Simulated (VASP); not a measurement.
# Ga (Cmce) in VASP: further runs

Runs on Ga. Level: r2SCAN. Tasks: relaxation of shape and atoms at fixed volume.

All numbers are computed with VASP 6.6.1; they aren't measurements. Logs are shortened: lines on timing, memory, paths and dates and some standing lists are left out, and cuts for length are marked.

**1. The cell of the first run**

Symmetry: Cmce, No. 64, orthorhombic system. Conventional cell: a = 4.495 Å, b = 7.588 Å, c = 4.506 Å, α = 90.00°, β = 90.00°, γ = 90.00°. Ga (site symmetry m) has 7 Ga at 2.49 to 2.77 Å within 3.3 Å.

**2. Relaxation of shape and atoms at fixed volume, r2SCAN (19.21 Å³/atom)**

Input file POSCAR:

```
Ga
1.0
    2.2473697358     -3.7939942294      0.0000000000
    2.2473697358      3.7939942294      0.0000000000
    0.0000000000      0.0000000000      4.5058079696
Ga
4
Direct
    0.8437909453      0.1562090547      0.0837293125
    0.6562090547      0.3437909453      0.5837293125
    0.1562090547      0.8437909453      0.9162706875
    0.3437909453      0.6562090547      0.4162706875
```

Input file INCAR.step1:

```
PREC = Accurate ; ENCUT = 600
ISMEAR = 0 ; SIGMA = 0.05
LREAL = False ; LASPH = True
NELM = 60 ; GGA = PE
ALGO = Normal ; EDIFF = 1E-4
LWAVE = True ; LCHARG = False
KPAR = 4
```

Input file INCAR.step2:

```
PREC = Accurate ; ENCUT = 600
EDIFF = 1E-6 ; ISMEAR = 0
SIGMA = 0.05 ; LREAL = False
LASPH = True ; NELM = 60
ALGO = Normal ; ISIF = 4
LWAVE = False ; LCHARG = False
METAGGA = R2SCAN ; LMIXTAU = True
IBRION = 2 ; NSW = 60
EDIFFG = -0.04 ; ISTART = 1
KPAR = 4
```

Input file KPOINTS:

```
Automatic mesh
0
Gamma
  10 10 10
```

Potentials or basis: VASP PAW PBE potentials, release 64 (Ga_d).

Launch:

```bash
> cat potpaw_PBE.64/Ga_d/POTCAR > POTCAR
> cp INCAR.step1 INCAR
> mpirun -np 4 vasp_std > vasp.out
> cp INCAR.step2 INCAR
> mpirun -np 4 vasp_std > vasp.out
```

OUTCAR:

```text
PREC = Accurate
   ENCUT = 600
   EDIFF = 1E-6
   ISMEAR = 0
   LREAL = False
   LASPH = True
   NELM = 60
   ISIF = 4
   METAGGA = R2SCAN
   IBRION = 2
   NSW = 60
   EDIFFG = -0.04
   ISTART = 1

 ion  position               nearest neighbor table
   1  0.844  0.156  0.084-   3 2.49   2 2.66   2 2.66   4 2.70   4 2.70   3 2.77   3 2.77
   2  0.656  0.344  0.584-   4 2.49   1 2.66   1 2.66   3 2.70   3 2.70   4 2.77   4 2.77
   3  0.156  0.844  0.916-   1 2.49   4 2.66   4 2.66   2 2.70   2 2.70   1 2.77   1 2.77
   4  0.344  0.656  0.416-   2 2.49   3 2.66   3 2.66   1 2.70   1 2.70   2 2.77   2 2.77

  LATTYP: Found a base centered orthorhombic cell.
 ALAT       =     4.4947394716
 B/A-ratio  =     1.6881931660
 C/A-ratio  =     1.0024625450

  Lattice vectors:

 A1 = (   2.2473697358,  -3.7939942294,   0.0000000000)
 A2 = (   2.2473697358,   3.7939942294,   0.0000000000)
 A3 = (   0.0000000000,   0.0000000000,   4.5058079696)

Analysis of symmetry for initial positions (statically):
=====================================================================
 Subroutine PRICEL returns:
 Original cell was already a primitive cell.

 Routine SETGRP: Setting up the symmetry group for a
 base centered orthorhombic supercell.

 Subroutine GETGRP returns: Found  8 space group operations
 (whereof  4 operations were pure point group operations)
 out of a pool of  8 trial point group operations.

The static configuration has the point symmetry C_2h.
 The point group associated with its full space group is D_2h.

Analysis of symmetry for dynamics (positions and initial velocities):
=====================================================================
 Subroutine PRICEL returns:
 Original cell was already a primitive cell.

 Routine SETGRP: Setting up the symmetry group for a
 base centered orthorhombic supercell.

 Subroutine GETGRP returns: Found  8 space group operations
 (whereof  4 operations were pure point group operations)
 out of a pool of  8 trial point group operations.

The dynamic configuration has the point symmetry C_2h.
 The point group associated with its full space group is D_2h.

 Subroutine INISYM returns: Found  8 space group operations
 (whereof  4 operations are pure point group operations),
 and found     1 'primitive' translations

----------------------------------------------------------------------------------------

                                     Primitive cell

  volume of cell :      76.8376

  direct lattice vectors                    reciprocal lattice vectors
     2.247369736 -3.793994229  0.000000000     0.222482305 -0.131787233  0.000000000
     2.247369736  3.793994229  0.000000000     0.222482305  0.131787233  0.000000000
     0.000000000  0.000000000  4.505807970     0.000000000  0.000000000  0.221935779

  length of vectors
     4.409655649  4.409655649  4.505807970     0.258585094  0.258585094  0.221935779

  position of ions in fractional coordinates (direct lattice)
     0.843790945  0.156209055  0.083729312
     0.656209055  0.343790945  0.583729312
     0.156209055  0.843790945  0.916270688
     0.343790945  0.656209055  0.416270688

  ion indices of the primitive-cell ions
   primitive index   ion index
                 1           1
                 2           2
                 3           3
                 4           4

----------------------------------------------------------------------------------------

 KPOINTS: Automatic mesh

Automatic generation of k-mesh.
 Grid dimensions read from file:
 generate k-points for:   10   10   10

 Generating k-lattice:

  Cartesian coordinates                     Fractional coordinates (reciprocal lattice)
     0.022248231 -0.013178723  0.000000000     0.100000000  0.000000000  0.000000000
     0.022248231  0.013178723  0.000000000     0.000000000  0.100000000  0.000000000
     0.000000000  0.000000000  0.022193578     0.000000000  0.000000000  0.100000000

  Length of vectors
     0.025858509  0.025858509  0.022193578

  Shift w.r.t. Gamma in fractional coordinates (k-lattice)
     0.000000000  0.000000000  0.000000000

 Subroutine IBZKPT returns following result:
 ===========================================

 Found    186 irreducible k-points:

 Following reciprocal coordinates:
            Coordinates               Weight
  0.000000  0.000000  0.000000      1.000000
  0.100000  0.000000  0.000000      4.000000
  0.200000  0.000000  0.000000      4.000000
  0.300000  0.000000  0.000000      4.000000
  0.400000  0.000000  0.000000      4.000000
  0.500000  0.000000  0.000000      2.000000
[... 16 lines left out ...]
  0.300000  0.300000  0.000000      2.000000
  0.400000  0.300000  0.000000      4.000000
 [... further k-points ...]
   k-points           NKPTS =    186   k-points in BZ     NKDIM =    186   number of bands    NBANDS=     31
   number of dos      NEDOS =    301   number of ions     NIONS =      4
   total plane-waves  NPLWV =  46656
   dimension x,y,z NGX =    36 NGY =   36 NGZ =   36
   dimension x,y,z NGXF=    72 NGYF=   72 NGZF=   72
   ions per type =               4
   NGX,Y,Z   is equivalent  to a cutoff of  13.57, 13.57, 13.28 a.u.
   NGXF,Y,Z  is equivalent  to a cutoff of  27.14, 27.14, 26.57 a.u.
 SYSTEM =  unknown system
   PREC   = accura    normal or accurate (medium, high low for compatibility)
   ISTART =      1    job   : 0-new  1-cont  2-samecut
   ICHARG =      0    charge: 1-file 2-atom 10-const
   ISPIN  =      1    spin polarized calculation?
   LNONCOLLINEAR =      F non collinear calculations
   LSORBIT =      F    spin-orbit coupling
   LASPH  =      T    aspherical Exc in radial PAW
   ENCUT  =  600.0 eV  44.10 Ry    6.64 a.u.   8.81  8.81  9.00*2*pi/ulx,y,z
   NELM   =     60;   NELMIN=  2; NELMDL=  0     # of ELM steps
   EDIFF  = 0.1E-05   stopping-criterion for ELM
   LREAL  =      F    real-space projection
   EDIFFG = -.4E-01   stopping-criterion for IOM
   NSW    =     60    number of steps for IOM
   IBRION =      2    ionic relax: 0-MD 1-quasi-New 2-CG
   NFREE  =      1    steps in history (QN), initial steepest desc. (CG)
   ISIF   =      4    stress and relaxation
   ISYM   =      2    0-nonsym 1-usesym 2-fastsym
   POTIM  = 0.5000    time-step for ionic-motion
   TEBEG  =    0.0;   TEEND  =   0.0 temperature during run
   PSTRESS=    0.0 pullay stress
   NELECT =      52.0000    total number of electrons
   NUPDOWN=      -1.0000    fix difference up-down
   EMIN   =  10.00;   EMAX   =-10.00  energy-range for DOS
   EFERMI =   0.00;   METHOD = LEGACY
   ISMEAR =     0;   SIGMA  =   0.05  broadening in eV -4-tet -1-fermi 0-gaus
   EFERMI_NEDOS =   21; number of points for ismear=-14 and -15
   IALGO  =     38    algorithm
   IMIX   =      4    mixing-type and parameters
     AMIX     =   0.40;   BMIX     =  1.00
     AMIX_MAG =   1.60;   BMIX_MAG =  1.00
  volume/ion in A,a.u.               =      19.21       129.63
  Fermi-wavevector in a.u.,A,eV,Ry     =   1.437313  2.716128 28.107846  2.065868
  Thomas-Fermi vector in A             =   2.556404
   LORBIT       =      0    0 simple, 1 ext, 2 COOP (PROOUT), +10 PAW based schemes
   METAGGA = R2SCAN    functional components
   LHFCALC =     F    Hartree Fock is set to
   AEXX    =    0.0000 exact exchange contribution
   IVDW    =     0    specifies the selected vdW correction
   LEPSILON=     F    determine dielectric tensor
   LRPA    =     F    only Hartree local field effects (RPA)
 conjugate gradient relaxation of ions
 non-spin polarized calculation
 Gauss-broadening in eV      SIGMA  =   0.05
  energy-cutoff  :      600.00
  volume of cell :       76.84
 maximum number of plane-waves:      2592
   NGX = 17   NGY = 17   NGZ = 17

 number of electron      52.0000012 magnetization

 Free energy of the ion-electron system (eV)
  ---------------------------------------------------
  ext. energy  EPLUGINS =         0.00000000
  ---------------------------------------------------
  free energy    TOTEN  =       -45.76974093 eV

  energy without entropy =      -45.76878830  energy(sigma->0) =      -45.76926461

 E-fermi :   5.0411     XC(G=0): -11.7610

 val. band max:        5.0335867858   @ k =  -0.2000   0.2000   0.4000
 cond. band min:       5.0435759922   @ k =  -0.2000   0.2000   0.2000
 fundamental gap:      0.0099892064
 Fermi energy:         5.0410941083

 k-point     1 :       0.0000    0.0000    0.0000
  band No.  band energies     occupation
      1     -10.6180      2.00000
      2     -10.6090      2.00000
      3     -10.5712      2.00000
      4     -10.5546      2.00000
      5     -10.5325      2.00000
      6     -10.5144      2.00000
[... 23 lines left out ...]
     30      10.5677      0.00000
     31      10.7579      0.00000

 k-point     2 :       0.1000    0.0000    0.0000
  band No.  band energies     occupation
      1     -10.6203      2.00000
      2     -10.6043      2.00000
      3     -10.5745      2.00000
      4     -10.5589      2.00000
      5     -10.5255      2.00000
      6     -10.5104      2.00000
[... 23 lines left out ...]
     30       9.8412      0.00000
     31       9.9809      0.00000

 k-point     3 :       0.2000    0.0000    0.0000
  band No.  band energies     occupation
      1     -10.6227      2.00000
      2     -10.5915      2.00000
      3     -10.5839      2.00000
      4     -10.5682      2.00000
      5     -10.5185      2.00000
      6     -10.4900      2.00000
[... 23 lines left out ...]
     30       8.6347      0.00000
     31       9.7121      0.00000

 k-point     4 :       0.3000    0.0000    0.0000
  band No.  band energies     occupation
      1     -10.6209      2.00000
      2     -10.5910      2.00000
      3     -10.5848      2.00000
      4     -10.5668      2.00000
      5     -10.5200      2.00000
      6     -10.5067      2.00000
[... 23 lines left out ...]
     30       9.0626      0.00000
     31      10.5645      0.00000

 k-point     5 :       0.4000    0.0000    0.0000
  band No.  band energies     occupation
      1     -10.6170      2.00000
      2     -10.5959      2.00000
      3     -10.5841      2.00000
      4     -10.5545      2.00000
      5     -10.5315      2.00000
      6     -10.5252      2.00000
[... 23 lines left out ...]
     30       9.6862      0.00000
     31      10.4408      0.00000
[... 542 lines left out ...]
     30       8.9975      0.00000
     31       9.4908      0.00000

 k-point    22 :      -0.2000    0.2000    0.0000
  band No.  band energies     occupation
      1     -10.6313      2.00000
      2     -10.6079      2.00000
      3     -10.5734      2.00000
      4     -10.5549      2.00000
      5     -10.5377      2.00000
      6     -10.5247      2.00000
[... 23 lines left out ...]
     30       9.6972      0.00000
     31       9.9356      0.00000

 k-point    23 :       0.3000    0.3000    0.0000
  band No.  band energies     occupation
      1     -10.6572      2.00000
      2     -10.6173      2.00000
      3     -10.5917      2.00000
      4     -10.5494      2.00000
      5     -10.5404      2.00000
      6     -10.4601      2.00000
[... 23 lines left out ...]
     30       8.7686      0.00000
     31       9.3682      0.00000

 k-point    24 :       0.4000    0.3000    0.0000
  band No.  band energies     occupation
      1     -10.6614      2.00000
      2     -10.6296      2.00000
      3     -10.5945      2.00000
      4     -10.5351      2.00000
      5     -10.5235      2.00000
      6     -10.4957      2.00000
[... 23 lines left out ...]
     30       7.7564      0.00000
     31       9.9178      0.00000

 [... further k-points ...]

------------------------ aborting loop because EDIFF is reached ----------------------------------------

  FORCE on cell =-STRESS in cart. coord.  units (eV):
  Direction    XX          YY          ZZ          XY          YZ          ZX
  --------------------------------------------------------------------------------------
  -------------------------------------------------------------------------------------
  Total       -0.0240084      0.1143909     -0.0113651      0.0000000      0.0000000      0.0000000
  in kB       -0.5006104      2.3852183     -0.2369781      0.0000000      0.0000000      0.0000000
  external PRESSURE =       0.5492100 kB  Pullay stress =       0.0000000 kB

 VOLUME and BASIS-vectors are now :
 -----------------------------------------------------------------------------
  energy-cutoff  :      600.00
  volume of cell :       76.84
      direct lattice vectors                 reciprocal lattice vectors
     2.247369736 -3.793994229  0.000000000     0.222482305 -0.131787233  0.000000000
     2.247369736  3.793994229  0.000000000     0.222482305  0.131787233  0.000000000
     0.000000000  0.000000000  4.505807970     0.000000000  0.000000000  0.221935779

 POSITION                                       TOTAL-FORCE (eV/Angst)
 -----------------------------------------------------------------------------------
      2.24737     -2.60868      0.37727         0.000000     -0.020586      0.013061
      2.24737     -1.18531      2.63017         0.000000      0.020586      0.013061
      2.24737      2.60868      4.12854         0.000000      0.020586     -0.013061
      2.24737      1.18531      1.87564         0.000000     -0.020586     -0.013061
 -----------------------------------------------------------------------------------
    total drift:                               -0.000000      0.000000      0.000000

  FREE ENERGIE OF THE ION-ELECTRON SYSTEM (eV)
  ---------------------------------------------------
  free  energy   TOTEN  =       -45.7697409313 eV

  energy  without entropy=      -45.7687882956  energy(sigma->0) =      -45.76926461

 reached required accuracy - stopping structural energy minimisation
```

Run time: 8.9 min. Hardware: 4 MPI ranks of Intel Xeon Platinum 8259CL at 2.50GHz (Skylake/Cascade Lake), shared host; peak memory 0.5 GiB.

Results:

```
Free energy                  : -45.7697 eV
Pressure after relaxing      : 0.1 GPa
Largest force after relaxing : 0.024 eV/Å
Band gap on the k mesh       : zero (bands 26 and 27 overlap by 1.32 eV)
```

Forces on the atoms (eV/Å):
```
Ga   0.000 -0.021  0.013
Ga   0.000  0.021  0.013
Ga   0.000  0.021 -0.013
Ga   0.000 -0.021 -0.013
```

Final structure:
```
CELL_PARAMETERS angstrom
2.24737 -3.79399 0.00000
2.24737 3.79399 0.00000
0.00000 0.00000 4.50581
ATOMIC_POSITIONS crystal
Ga 0.84379 0.15621 0.08373
Ga 0.65621 0.34379 0.58373
Ga 0.15621 0.84379 0.91627
Ga 0.34379 0.65621 0.41627
```

Caveat: the relaxation stopped at its first step, so nothing moved; the PAW data sets were made with another functional, which shifts forces and pressure a little.

[end of part 1 of 2]
